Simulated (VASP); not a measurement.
A run of VASP 6.6.1 is set up as follows.

Contents of INCAR:

```
SYSTEM = N
PREC     = Accurate       ! precision mode
ENCUT    = 520            ! plane-wave cutoff, eV
EDIFF    = 1E-8           ! SCF threshold, eV
ISMEAR   = -1             ! smearing method
SIGMA    = 0.08           ! smearing width, eV
LREAL    = .FALSE.        ! projectors in reciprocal space
LASPH    = .TRUE.         ! aspherical terms in the spheres
NELM     = 80             ! most SCF steps
ALGO     = Normal         ! electronic algorithm
ISIF     = 2              ! what is computed and relaxed
LWAVE    = .FALSE.        ! write WAVECAR
LCHARG   = .FALSE.        ! write CHGCAR
GGA      = PE             ! functional
LEFG     = .TRUE.       
NBANDS   = 12             ! bands
```

Contents of KPOINTS:

```
regular mesh
0
G
  13 13 13
  0 0 0
```

The input POSCAR:

```
N
1.0
    0.0000000000      2.0920680405      2.0920680405
    2.0920680405      0.0000000000      2.0920680405
    2.0920680405      2.0920680405      0.0000000000
N
2
Direct
   -0.0071699389      0.0071699389      0.0071699389
    0.2500000000      0.2500000000      0.2500000000
```

Potentials or basis: VASP PAW PBE potentials, release 64 (N).

Run with:

```sh
$ cat potpaw_PBE.64/N/POTCAR > POTCAR
$ mpirun -np 1 vasp_std > vasp.out
```

Task: Estimate the pressure.

Result: 0.0 GPa.

Task: Predict the band gap on the k mesh.

Result: Zero (band 5 reaches 5.09 eV, above the bottom of band 6 at 3.78 eV).

Task: Estimate the largest force.

Result: 0.007 eV/Å.

Electric field gradients, principal values (V/Å²):
```csv
atom,least,middle,greatest (by size)
1 N,0.283,4.326,-4.609
2 N,0.283,4.326,-4.609
```

Caveat: the cell differs from its parent crystal (atom 1 (N) moved by [0.03, 0.0, 0.0] A); without QUAD_EFG the Cq values of the log hold for a quadrupole moment of 1 mb, not for the nuclei.

Time and hardware: the VASP run behind this (2 atoms in its input) needed 4.2 min (wall time) on one MPI rank of AMD EPYC 7R13 (Zen 3). The host was shared with other jobs.
